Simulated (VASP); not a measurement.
# Mn (Pm-3m) in VASP: single point with LDA

Aim: the single point of Mn with LDA.

Program: VASP 6.6.1. These are calculated values, not measurements. Logs are shortened: lines on timing, memory, paths and dates and some standing lists are left out, and cuts for length are marked.

### 1 The cell of the first run

It takes space group Pm-3m (No. 221, cubic). Conventional cell: a = 2.191 Å, b = 2.191 Å, c = 2.191 Å, α = 90.00°, β = 90.00°, γ = 90.00°. Within 2.9 Å of Mn (site symmetry m-3m) lie 6 Mn at 2.19 Å.

This isn't the form of Mn at room conditions, which is a 58-atom cubic cell.

### 2 Single point, LDA, collinear spin, ferromagnetic start (10.52 Å³/atom)

Input file INCAR:

```
SYSTEM = Mn
ALGO = Normal
EDIFF = 1E-6
ENCUT = 680
GGA = CA
GGA_COMPAT = .FALSE.
ISIF = 2
ISMEAR = -1
ISPIN = 2
LASPH = .TRUE.
LCHARG = .FALSE.
LMAXMIX = 4
LORBIT = 11
LREAL = .FALSE.
LWAVE = .FALSE.
MAGMOM = 3
NBANDS = 18
NELM = 200
PREC = Accurate
SIGMA = 0.1
```

Input file KPOINTS:

```
k-points
0
G
  19 19 19
  0 0 0
```

Input file POSCAR:

```
Mn
1.0
    2.1914154500      0.0000000000      0.0000000000
    0.0000000000      2.1914154500      0.0000000000
    0.0000000000      0.0000000000      2.1914154500
Mn
1
Direct
    0.0000000000      0.0000000000      0.0000000000
```

Potentials or basis: VASP PAW LDA potentials, release 64 (Mn_sv).

Run with:

```console
$ cat potpaw_LDA.64/Mn_sv/POTCAR > POTCAR
$ mpirun -np 1 vasp_std > vasp.out
```

OUTCAR:

```text
SYSTEM = Mn
   EDIFF = 1E-6
   ENCUT = 680
   GGA = CA
   ISIF = 2
   ISMEAR = -1
   ISPIN = 2
   LASPH = .TRUE.
   LORBIT = 11
   LREAL = .FALSE.
   NELM = 200
   PREC = Accurate

 ion  position               nearest neighbor table
   1  0.000  0.000  0.000-

  LATTYP: Found a simple cubic cell.
 ALAT       =     2.1914154500

  Lattice vectors:

 A1 = (   2.1914154500,   0.0000000000,   0.0000000000)
 A2 = (   0.0000000000,   2.1914154500,   0.0000000000)
 A3 = (   0.0000000000,   0.0000000000,   2.1914154500)

Analysis of symmetry for initial positions (statically):
=====================================================================
 Subroutine PRICEL returns:
 Original cell was already a primitive cell.

 Routine SETGRP: Setting up the symmetry group for a
 simple cubic supercell.

 Subroutine GETGRP returns: Found 48 space group operations
 (whereof 48 operations were pure point group operations)
 out of a pool of 48 trial point group operations.

The static configuration has the point symmetry O_h .

Analysis of symmetry for dynamics (positions and initial velocities):
=====================================================================
 Subroutine PRICEL returns:
 Original cell was already a primitive cell.

 Routine SETGRP: Setting up the symmetry group for a
 simple cubic supercell.

 Subroutine GETGRP returns: Found 48 space group operations
 (whereof 48 operations were pure point group operations)
 out of a pool of 48 trial point group operations.

The dynamic configuration has the point symmetry O_h .

Analysis of structural, dynamic, and magnetic symmetry:
=====================================================================
 Subroutine PRICEL returns:
 Original cell was already a primitive cell.

 Routine SETGRP: Setting up the symmetry group for a
 simple cubic supercell.

 Subroutine GETGRP returns: Found 48 space group operations
 (whereof 48 operations were pure point group operations)
 out of a pool of 48 trial point group operations.

The overall configuration has the point symmetry O_h .

 Subroutine INISYM returns: Found 48 space group operations
 (whereof 48 operations are pure point group operations),
 and found     1 'primitive' translations

----------------------------------------------------------------------------------------

                                     Primitive cell

  volume of cell :      10.5238

  direct lattice vectors                    reciprocal lattice vectors
     2.191415450  0.000000000  0.000000000     0.456326070  0.000000000  0.000000000
     0.000000000  2.191415450  0.000000000     0.000000000  0.456326070  0.000000000
     0.000000000  0.000000000  2.191415450     0.000000000  0.000000000  0.456326070

  length of vectors
     2.191415450  2.191415450  2.191415450     0.456326070  0.456326070  0.456326070

  position of ions in fractional coordinates (direct lattice)
     0.000000000  0.000000000  0.000000000

  ion indices of the primitive-cell ions
   primitive index   ion index
                 1           1

----------------------------------------------------------------------------------------

 KPOINTS: k-points

Automatic generation of k-mesh.
 Grid dimensions read from file:
 generate k-points for:   19   19   19

 Generating k-lattice:

  Cartesian coordinates                     Fractional coordinates (reciprocal lattice)
     0.024017162  0.000000000  0.000000000     0.052631579  0.000000000  0.000000000
     0.000000000  0.024017162  0.000000000     0.000000000  0.052631579  0.000000000
     0.000000000  0.000000000  0.024017162     0.000000000  0.000000000  0.052631579

  Length of vectors
     0.024017162  0.024017162  0.024017162

  Shift w.r.t. Gamma in fractional coordinates (k-lattice)
     0.000000000  0.000000000  0.000000000

 Subroutine IBZKPT returns following result:
 ===========================================

 Found    220 irreducible k-points:

 Following reciprocal coordinates:
            Coordinates               Weight
  0.000000  0.000000  0.000000      1.000000
  0.052632  0.000000  0.000000      6.000000
  0.105263  0.000000  0.000000      6.000000
  0.157895  0.000000  0.000000      6.000000
  0.210526  0.000000  0.000000      6.000000
  0.263158  0.000000  0.000000      6.000000
[... 16 lines left out ...]
  0.263158  0.105263  0.000000     24.000000
  0.315789  0.105263  0.000000     24.000000
 [... further k-points ...]
   k-points           NKPTS =    220   k-points in BZ     NKDIM =    220   number of bands    NBANDS=     18
   number of dos      NEDOS =    301   number of ions     NIONS =      1
   total plane-waves  NPLWV =   8000
   dimension x,y,z NGX =    20 NGY =   20 NGZ =   20
   dimension x,y,z NGXF=    40 NGYF=   40 NGZF=   40
   ions per type =               1
   NGX,Y,Z   is equivalent  to a cutoff of  15.17, 15.17, 15.17 a.u.
   NGXF,Y,Z  is equivalent  to a cutoff of  30.34, 30.34, 30.34 a.u.
 SYSTEM =  Mn
   PREC   = accura    normal or accurate (medium, high low for compatibility)
   ISTART =      0    job   : 0-new  1-cont  2-samecut
   ICHARG =      2    charge: 1-file 2-atom 10-const
   ISPIN  =      2    spin polarized calculation?
   LNONCOLLINEAR =      F non collinear calculations
   LSORBIT =      F    spin-orbit coupling
   LASPH  =      T    aspherical Exc in radial PAW
   ENCUT  =  680.0 eV  49.98 Ry    7.07 a.u.   4.66  4.66  4.66*2*pi/ulx,y,z
   NELM   =    200;   NELMIN=  2; NELMDL= -5     # of ELM steps
   EDIFF  = 0.1E-05   stopping-criterion for ELM
   LREAL  =      F    real-space projection
   EDIFFG = 0.1E-04   stopping-criterion for IOM
   NSW    =      0    number of steps for IOM
   IBRION =     -1    ionic relax: 0-MD 1-quasi-New 2-CG
   NFREE  =      0    steps in history (QN), initial steepest desc. (CG)
   ISIF   =      2    stress and relaxation
   ISYM   =      2    0-nonsym 1-usesym 2-fastsym
   POTIM  = 0.5000    time-step for ionic-motion
   TEBEG  =    0.0;   TEEND  =   0.0 temperature during run
   PSTRESS=    0.0 pullay stress
   NELECT =      15.0000    total number of electrons
   NUPDOWN=      -1.0000    fix difference up-down
   EMIN   =  10.00;   EMAX   =-10.00  energy-range for DOS
   EFERMI =   0.00;   METHOD = LEGACY
   ISMEAR =    -1;   SIGMA  =   0.10  broadening in eV -4-tet -1-fermi 0-gaus
   EFERMI_NEDOS =   21; number of points for ismear=-14 and -15
   IALGO  =     38    algorithm
   IMIX   =      4    mixing-type and parameters
     AMIX     =   0.40;   BMIX     =  1.00
     AMIX_MAG =   1.60;   BMIX_MAG =  1.00
  volume/ion in A,a.u.               =      10.52        71.02
  Fermi-wavevector in a.u.,A,eV,Ry     =   1.842386  3.481604 46.183408  3.394385
  Thomas-Fermi vector in A             =   2.894304
   LORBIT       =     11    0 simple, 1 ext, 2 COOP (PROOUT), +10 PAW based schemes
   GGA     = CA    functional components
   LHFCALC =     F    Hartree Fock is set to
   AEXX    =    0.0000 exact exchange contribution
   IVDW    =     0    specifies the selected vdW correction
   LEPSILON=     F    determine dielectric tensor
   LRPA    =     F    only Hartree local field effects (RPA)
 spin polarized calculation
  energy-cutoff  :      680.00
  volume of cell :       10.52
 maximum number of plane-waves:       445
 NGX is ok and might be reduce to    20

 number of electron      15.0000006 magnetization       0.2843554

 number of electron      15.0000006 magnetization      -0.0008240

 Free energy of the ion-electron system (eV)
  ---------------------------------------------------
  ext. energy  EPLUGINS =         0.00000000
  ---------------------------------------------------
  free energy    TOTEN  =        -9.30099761 eV

  energy without entropy =       -9.25130884  energy(sigma->0) =       -9.27615322

 E-fermi :  14.3089     XC(G=0): -14.4861

 val. band max:       14.3039686739   @ k =   0.2632   0.2632   0.2105
 cond. band min:      14.3194524088   @ k =   0.4737   0.3158   0.2632
 fundamental gap:      0.0154837348
 Fermi energy:        14.3088696091

 spin component 1

 k-point     1 :       0.0000    0.0000    0.0000
  band No.  band energies     occupation
      1     -64.4079      1.00000
      2     -32.8957      1.00000
      3     -32.8957      1.00000
      4     -32.8957      1.00000
      5       5.7880      1.00000
      6       9.9902      1.00000
[... 10 lines left out ...]
     17      56.2881      0.00000
     18      56.2881      0.00000

 k-point     2 :       0.0526    0.0000    0.0000
  band No.  band energies     occupation
      1     -64.4020      1.00000
      2     -32.9325      1.00000
      3     -32.8926      1.00000
      4     -32.8926      1.00000
      5       5.8884      1.00000
      6      10.0118      1.00000
[... 10 lines left out ...]
     17      55.8784      0.00000
     18      56.2145      0.00000

 k-point     3 :       0.1053    0.0000    0.0000
  band No.  band energies     occupation
      1     -64.3848      1.00000
      2     -33.0382      1.00000
      3     -32.8835      1.00000
      4     -32.8835      1.00000
      5       6.1822      1.00000
      6      10.0748      1.00000
[... 10 lines left out ...]
     17      54.7030      0.00000
     18      55.9514      0.00000

 k-point     4 :       0.1579    0.0000    0.0000
  band No.  band energies     occupation
      1     -64.3581      1.00000
      2     -33.2003      1.00000
      3     -32.8694      1.00000
      4     -32.8694      1.00000
      5       6.6473      1.00000
      6      10.1735      1.00000
[... 375 lines left out ...]
      4     -32.8397      1.00000
      5       7.5974      1.00000
      6      10.5252      1.00000
[... 10 lines left out ...]
     17      53.7881      0.00000
     18      54.7571      0.00000

 k-point    23 :       0.2632    0.1053    0.0000
  band No.  band energies     occupation
      1     -64.2657      1.00000
      2     -33.5966      1.00000
      3     -32.9699      1.00000
      4     -32.8206      1.00000
      5       8.2625      1.00000
      6      10.6692      1.00000
[... 10 lines left out ...]
     17      53.0986      0.00000
     18      53.5626      0.00000

 k-point    24 :       0.3158    0.1053    0.0000
  band No.  band energies     occupation
      1     -64.2301      1.00000
      2     -33.8004      1.00000
      3     -32.9498      1.00000
      4     -32.8021      1.00000
      5       8.9648      1.00000
      6      10.8138      1.00000
[... 10 lines left out ...]
     17      52.0810      0.00000
     18      52.2371      0.00000

 [... further k-points ...]

 spin component 2

 k-point     1 :       0.0000    0.0000    0.0000
  band No.  band energies     occupation
      1     -64.4088      1.00000
      2     -32.8966      1.00000
      3     -32.8966      1.00000
      4     -32.8966      1.00000
      5       5.7878      1.00000
      6       9.9896      1.00000
[... 10 lines left out ...]
     17      56.2878      0.00000
     18      56.2878      0.00000

 k-point     2 :       0.0526    0.0000    0.0000
  band No.  band energies     occupation
      1     -64.4029      1.00000
      2     -32.9334      1.00000
      3     -32.8935      1.00000
      4     -32.8935      1.00000
      5       5.8883      1.00000
      6      10.0113      1.00000
[... 10 lines left out ...]
     17      55.8191      0.00000
     18      56.2142      0.00000

 k-point     3 :       0.1053    0.0000    0.0000
  band No.  band energies     occupation
      1     -64.3857      1.00000
      2     -33.0391      1.00000
      3     -32.8844      1.00000
      4     -32.8844      1.00000
      5       6.1821      1.00000
      6      10.0743      1.00000
[... 10 lines left out ...]
     17      54.6938      0.00000
     18      55.9511      0.00000

 k-point     4 :       0.1579    0.0000    0.0000
  band No.  band energies     occupation
      1     -64.3590      1.00000
      2     -33.2012      1.00000
      3     -32.8703      1.00000
      4     -32.8703      1.00000
      5       6.6471      1.00000
      6      10.1730      1.00000
[... 375 lines left out ...]
      4     -32.8406      1.00000
      5       7.5973      1.00000
      6      10.5246      1.00000
[... 10 lines left out ...]
     17      53.7884      0.00000
     18      54.7531      0.00000

 k-point    23 :       0.2632    0.1053    0.0000
  band No.  band energies     occupation
      1     -64.2666      1.00000
      2     -33.5975      1.00000
      3     -32.9708      1.00000
      4     -32.8216      1.00000
      5       8.2623      1.00000
      6      10.6686      1.00000
[... 10 lines left out ...]
     17      53.0983      0.00000
     18      53.5622      0.00000

 k-point    24 :       0.3158    0.1053    0.0000
  band No.  band energies     occupation
      1     -64.2310      1.00000
      2     -33.8013      1.00000
      3     -32.9507      1.00000
      4     -32.8030      1.00000
      5       8.9646      1.00000
      6      10.8133      1.00000
[... 10 lines left out ...]
     17      52.0807      0.00000
     18      52.2367      0.00000

 [... further k-points ...]

------------------------ aborting loop because EDIFF is reached ----------------------------------------

  FORCE on cell =-STRESS in cart. coord.  units (eV):
  Direction    XX          YY          ZZ          XY          YZ          ZX
  --------------------------------------------------------------------------------------
  -------------------------------------------------------------------------------------
  Total        0.9187663      0.9187663      0.9187663     -0.0000000     -0.0000000      0.0000000
  in kB      139.8754377    139.8754377    139.8754377     -0.0000000     -0.0000000      0.0000000
  external PRESSURE =     139.8754377 kB  Pullay stress =       0.0000000 kB

 VOLUME and BASIS-vectors are now :
 -----------------------------------------------------------------------------
  energy-cutoff  :      680.00
  volume of cell :       10.52
      direct lattice vectors                 reciprocal lattice vectors
     2.191415450  0.000000000  0.000000000     0.456326070  0.000000000  0.000000000
     0.000000000  2.191415450  0.000000000     0.000000000  0.456326070  0.000000000
     0.000000000  0.000000000  2.191415450     0.000000000  0.000000000  0.456326070

 POSITION                                       TOTAL-FORCE (eV/Angst)
 -----------------------------------------------------------------------------------
      0.00000      0.00000      0.00000         0.000000      0.000000      0.000000
 -----------------------------------------------------------------------------------
    total drift:                               -0.000000      0.000000      0.000000

  FREE ENERGIE OF THE ION-ELECTRON SYSTEM (eV)
  ---------------------------------------------------
  free  energy   TOTEN  =        -9.3009976052 eV

  energy  without entropy=       -9.2513088384  energy(sigma->0) =       -9.27615322

 total charge

# of ion       s       p       d       tot
------------------------------------------
    1        2.282   6.068   4.926  13.276

 magnetization (x)

# of ion       s       p       d       tot
------------------------------------------
    1        0.000  -0.000  -0.001  -0.001
```

Run time: 83 s. Hardware: 1 thread of Intel Xeon 6975P-C (Granite Rapids), shared host; peak memory 0.19 GiB.

Results:

| Quantity | Value |
| --- | --- |
| Free energy | -9.3010 eV |
| Pressure | 14.0 GPa |
| Net moment | 0.00 μB per cell |
| Valence electrons inside the program's atomic spheres | Mn 13.28 |

Caveat: the cell stands under pressure; the moments typed at the start vanished in this run.
